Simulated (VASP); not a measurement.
# Ir (Fm-3m) in VASP: single point with revPBE

Aim: the single point of Ir with revPBE.

Program: VASP 6.6.1. These are calculated values, not measurements. Logs are shortened: lines on timing, memory, paths and dates and some standing lists are left out, and cuts for length are marked.

## 1. The cell of the first run

The structure is cubic, space group Fm-3m (No. 225). Conventional cell: a = 3.883 Å, b = 3.883 Å, c = 3.883 Å, α = 90.00°, β = 90.00°, γ = 90.00°. Ir (site symmetry m-3m) has 12 Ir at 2.75 Å within 3.6 Å.

## 2. Single point, revPBE

INCAR reads:

```
SYSTEM = Ir
ALGO = Normal ; EDIFF = 1E-6
ENCUT = 500 ; GGA = RE
GGA_COMPAT = .False. ; ISIF = 2
ISMEAR = -1 ; LASPH = .True.
LCHARG = .False. ; LREAL = .False.
LWAVE = .False. ; NBANDS = 10
NELM = 120 ; PREC = Accurate
SIGMA = 0.1
```

KPOINTS reads:

```
k-points
0
Gamma
  23 23 23
  0 0 0
```

POSCAR reads:

```
Ir
1.0
    0.0000000000      1.9417054382      1.9417054382
    1.9417054382      0.0000000000      1.9417054382
    1.9417054382      1.9417054382      0.0000000000
Ir
1
Direct
    0.0000000000      0.0000000000      0.0000000000
```

Potentials or basis: VASP PAW PBE potentials, release 64 (Ir).

On the command line:

```console
$ cat potpaw_PBE.64/Ir/POTCAR > POTCAR
$ mpirun -np 1 vasp_std > vasp.out
```

OUTCAR:

```text
SYSTEM = Ir
   EDIFF = 1E-6
   ENCUT = 500
   GGA = RE
   ISIF = 2
   ISMEAR = -1
   LASPH = .True.
   LREAL = .False.
   NELM = 120
   PREC = Accurate

 ion  position               nearest neighbor table
   1  0.000  0.000  0.000-

  LATTYP: Found a face centered cubic cell.
 ALAT       =     3.8834108764

  Lattice vectors:

 A1 = (   0.0000000000,   1.9417054382,   1.9417054382)
 A2 = (   1.9417054382,   0.0000000000,   1.9417054382)
 A3 = (   1.9417054382,   1.9417054382,   0.0000000000)

Analysis of symmetry for initial positions (statically):
=====================================================================
 Subroutine PRICEL returns:
 Original cell was already a primitive cell.

 Routine SETGRP: Setting up the symmetry group for a
 face centered cubic supercell.

 Subroutine GETGRP returns: Found 48 space group operations
 (whereof 48 operations were pure point group operations)
 out of a pool of 48 trial point group operations.

The static configuration has the point symmetry O_h .

Analysis of symmetry for dynamics (positions and initial velocities):
=====================================================================
 Subroutine PRICEL returns:
 Original cell was already a primitive cell.

 Routine SETGRP: Setting up the symmetry group for a
 face centered cubic supercell.

 Subroutine GETGRP returns: Found 48 space group operations
 (whereof 48 operations were pure point group operations)
 out of a pool of 48 trial point group operations.

The dynamic configuration has the point symmetry O_h .

 Subroutine INISYM returns: Found 48 space group operations
 (whereof 48 operations are pure point group operations),
 and found     1 'primitive' translations

----------------------------------------------------------------------------------------

                                     Primitive cell

  volume of cell :      14.6413

  direct lattice vectors                    reciprocal lattice vectors
     0.000000000  1.941705438  1.941705438    -0.257505588  0.257505588  0.257505588
     1.941705438  0.000000000  1.941705438     0.257505588 -0.257505588  0.257505588
     1.941705438  1.941705438  0.000000000     0.257505588  0.257505588 -0.257505588

  length of vectors
     2.745986165  2.745986165  2.745986165     0.446012761  0.446012761  0.446012761

  position of ions in fractional coordinates (direct lattice)
     0.000000000  0.000000000  0.000000000

  ion indices of the primitive-cell ions
   primitive index   ion index
                 1           1

----------------------------------------------------------------------------------------

 KPOINTS: k-points

Automatic generation of k-mesh.
 Grid dimensions read from file:
 generate k-points for:   23   23   23

 Generating k-lattice:

  Cartesian coordinates                     Fractional coordinates (reciprocal lattice)
    -0.011195895  0.011195895  0.011195895     0.043478261  0.000000000  0.000000000
     0.011195895 -0.011195895  0.011195895     0.000000000  0.043478261  0.000000000
     0.011195895  0.011195895 -0.011195895     0.000000000  0.000000000  0.043478261

  Length of vectors
     0.019391859  0.019391859  0.019391859

  Shift w.r.t. Gamma in fractional coordinates (k-lattice)
     0.000000000  0.000000000  0.000000000

 Subroutine IBZKPT returns following result:
 ===========================================

 Found    364 irreducible k-points:

 Following reciprocal coordinates:
            Coordinates               Weight
  0.000000  0.000000  0.000000      1.000000
  0.043478  0.000000  0.000000      8.000000
  0.086957  0.000000  0.000000      8.000000
  0.130435  0.000000  0.000000      8.000000
  0.173913  0.000000  0.000000      8.000000
  0.217391  0.000000  0.000000      8.000000
[... 16 lines left out ...]
  0.478261  0.043478  0.000000     24.000000
 -0.478261  0.043478  0.000000     24.000000
 [... further k-points ...]
   k-points           NKPTS =    364   k-points in BZ     NKDIM =    364   number of bands    NBANDS=     10
   number of dos      NEDOS =    301   number of ions     NIONS =      1
   total plane-waves  NPLWV =   8000
   dimension x,y,z NGX =    20 NGY =   20 NGZ =   20
   dimension x,y,z NGXF=    40 NGYF=   40 NGZF=   40
   ions per type =               1
   NGX,Y,Z   is equivalent  to a cutoff of  12.11, 12.11, 12.11 a.u.
   NGXF,Y,Z  is equivalent  to a cutoff of  24.22, 24.22, 24.22 a.u.
 SYSTEM =  Ir
   PREC   = accura    normal or accurate (medium, high low for compatibility)
   ISTART =      0    job   : 0-new  1-cont  2-samecut
   ICHARG =      2    charge: 1-file 2-atom 10-const
   ISPIN  =      1    spin polarized calculation?
   LNONCOLLINEAR =      F non collinear calculations
   LSORBIT =      F    spin-orbit coupling
   LASPH  =      T    aspherical Exc in radial PAW
   ENCUT  =  500.0 eV  36.75 Ry    6.06 a.u.   5.01  5.01  5.01*2*pi/ulx,y,z
   NELM   =    120;   NELMIN=  2; NELMDL= -5     # of ELM steps
   EDIFF  = 0.1E-05   stopping-criterion for ELM
   LREAL  =      F    real-space projection
   EDIFFG = 0.1E-04   stopping-criterion for IOM
   NSW    =      0    number of steps for IOM
   IBRION =     -1    ionic relax: 0-MD 1-quasi-New 2-CG
   NFREE  =      0    steps in history (QN), initial steepest desc. (CG)
   ISIF   =      2    stress and relaxation
   ISYM   =      2    0-nonsym 1-usesym 2-fastsym
   POTIM  = 0.5000    time-step for ionic-motion
   TEBEG  =    0.0;   TEEND  =   0.0 temperature during run
   PSTRESS=    0.0 pullay stress
   NELECT =       9.0000    total number of electrons
   NUPDOWN=      -1.0000    fix difference up-down
   EMIN   =  10.00;   EMAX   =-10.00  energy-range for DOS
   EFERMI =   0.00;   METHOD = LEGACY
   ISMEAR =    -1;   SIGMA  =   0.10  broadening in eV -4-tet -1-fermi 0-gaus
   EFERMI_NEDOS =   21; number of points for ismear=-14 and -15
   IALGO  =     38    algorithm
   IMIX   =      4    mixing-type and parameters
     AMIX     =   0.40;   BMIX     =  1.00
     AMIX_MAG =   1.60;   BMIX_MAG =  1.00
  volume/ion in A,a.u.               =      14.64        98.80
  Fermi-wavevector in a.u.,A,eV,Ry     =   1.391967  2.630437 26.362275  1.937573
  Thomas-Fermi vector in A             =   2.515755
   LORBIT       =      0    0 simple, 1 ext, 2 COOP (PROOUT), +10 PAW based schemes
   GGA     = RE    functional components
   LHFCALC =     F    Hartree Fock is set to
   AEXX    =    0.0000 exact exchange contribution
   IVDW    =     0    specifies the selected vdW correction
   LEPSILON=     F    determine dielectric tensor
   LRPA    =     F    only Hartree local field effects (RPA)
 non-spin polarized calculation
  energy-cutoff  :      500.00
  volume of cell :       14.64
 maximum number of plane-waves:       381
   NGX =  9   NGY =  9   NGZ =  9

 number of electron       9.0000000 magnetization

 Free energy of the ion-electron system (eV)
  ---------------------------------------------------
  ext. energy  EPLUGINS =         0.00000000
  ---------------------------------------------------
  free energy    TOTEN  =        -8.33586250 eV

  energy without entropy =       -8.30537116  energy(sigma->0) =       -8.32061683

 E-fermi :   9.8434     XC(G=0): -13.7556

 val. band max:        9.8295763869   @ k =  -0.3478   0.3043   0.0000
 cond. band min:       9.8516384303   @ k =  -0.3043   0.3478   0.0435
 fundamental gap:      0.0220620434
 Fermi energy:         9.8433724267

 k-point     1 :       0.0000    0.0000    0.0000
  band No.  band energies     occupation
      1      -0.8626      2.00000
      2       6.1916      2.00000
      3       6.1916      2.00000
      4       6.1916      2.00000
      5       8.7283      1.99997
      6       8.7283      1.99997
      7      24.2414      0.00000
      8      29.6379      0.00000
      9      29.6379      0.00000
     10      29.6379      0.00000

 k-point     2 :       0.0435    0.0000    0.0000
  band No.  band energies     occupation
      1      -0.7811      2.00000
      2       6.1483      2.00000
      3       6.2270      2.00000
      4       6.2270      2.00000
      5       8.7055      1.99998
      6       8.7055      1.99998
      7      24.3808      0.00000
      8      29.1602      0.00000
      9      29.7697      0.00000
     10      29.7697      0.00000

 k-point     3 :       0.0870    0.0000    0.0000
  band No.  band energies     occupation
      1      -0.5414      2.00000
      2       6.0298      2.00000
      3       6.3252      2.00000
      4       6.3252      2.00000
      5       8.6484      1.99999
      6       8.6484      1.99999
      7      24.7778      0.00000
      8      28.1154      0.00000
      9      30.1574      0.00000
     10      30.1574      0.00000

 k-point     4 :       0.1304    0.0000    0.0000
  band No.  band energies     occupation
      1      -0.1591      2.00000
      2       5.8687      2.00000
      3       6.4601      2.00000
      4       6.4601      2.00000
      5       8.5914      1.99999
      6       8.5914      1.99999
      7      25.3617      0.00000
      8      26.9177      0.00000
      9      30.7780      0.00000
     10      30.7780      0.00000
[... 222 lines left out ...]
 k-point    22 :       0.4348    0.0435    0.0000
  band No.  band energies     occupation
      1       2.2084      2.00000
      2       6.0994      2.00000
      3       6.2434      2.00000
      4       8.0001      2.00000
      5      10.5601      0.00154
      6      10.5639      0.00148
      7      18.0774      0.00000
      8      24.2483      0.00000
      9      29.6135      0.00000
     10      30.1548      0.00000

 k-point    23 :       0.4783    0.0435    0.0000
  band No.  band energies     occupation
      1       2.2103      2.00000
      2       6.0406      2.00000
      3       6.1741      2.00000
      4       8.6345      1.99999
      5      10.7044      0.00036
      6      10.9710      0.00003
      7      17.0777      0.00000
      8      23.9837      0.00000
      9      29.2932      0.00000
     10      29.4680      0.00000

 k-point    24 :      -0.4783    0.0435    0.0000
  band No.  band energies     occupation
      1       2.2092      2.00000
      2       6.0319      2.00000
      3       6.1496      2.00000
      4       8.8300      1.99992
      5      10.6751      0.00049
      6      11.1465      0.00000
      7      16.7886      0.00000
      8      23.9184      0.00000
      9      29.1442      0.00000
     10      29.3598      0.00000

 [... further k-points ...]
[... 5 lines left out ...]
  --------------------------------------------------------------------------------------
  -------------------------------------------------------------------------------------
  Total        0.0113714      0.0113714      0.0113714      0.0000000      0.0000000      0.0000000
  in kB        1.2443535      1.2443535      1.2443535      0.0000000      0.0000000      0.0000000
  external PRESSURE =       1.2443535 kB  Pullay stress =       0.0000000 kB

 VOLUME and BASIS-vectors are now :
 -----------------------------------------------------------------------------
  energy-cutoff  :      500.00
  volume of cell :       14.64
      direct lattice vectors                 reciprocal lattice vectors
     0.000000000  1.941705438  1.941705438    -0.257505588  0.257505588  0.257505588
     1.941705438  0.000000000  1.941705438     0.257505588 -0.257505588  0.257505588
     1.941705438  1.941705438  0.000000000     0.257505588  0.257505588 -0.257505588

 POSITION                                       TOTAL-FORCE (eV/Angst)
 -----------------------------------------------------------------------------------
      0.00000      0.00000      0.00000         0.000000      0.000000      0.000000
 -----------------------------------------------------------------------------------
    total drift:                                0.000000      0.000000     -0.000000

  FREE ENERGIE OF THE ION-ELECTRON SYSTEM (eV)
  ---------------------------------------------------
  free  energy   TOTEN  =        -8.3358625002 eV

  energy  without entropy=       -8.3053711561  energy(sigma->0) =       -8.32061683
```

Wall time 27 s (1 thread of Intel Xeon 8481C, shared host); peak memory 0.17 GiB.

Results:

* Free energy: -8.3359 eV
* Pressure: 0.1 GPa
* Band gap on the k mesh: zero (an odd number of electrons rules out a gap without spin polarisation)

Caveat: the PAW data sets were made with another functional, which shifts forces and pressure a little; spin-orbit coupling is left out, which moves the levels of the heavy elements.

The gap in the log of VASP goes by the Fermi energy; the results here count the filled bands.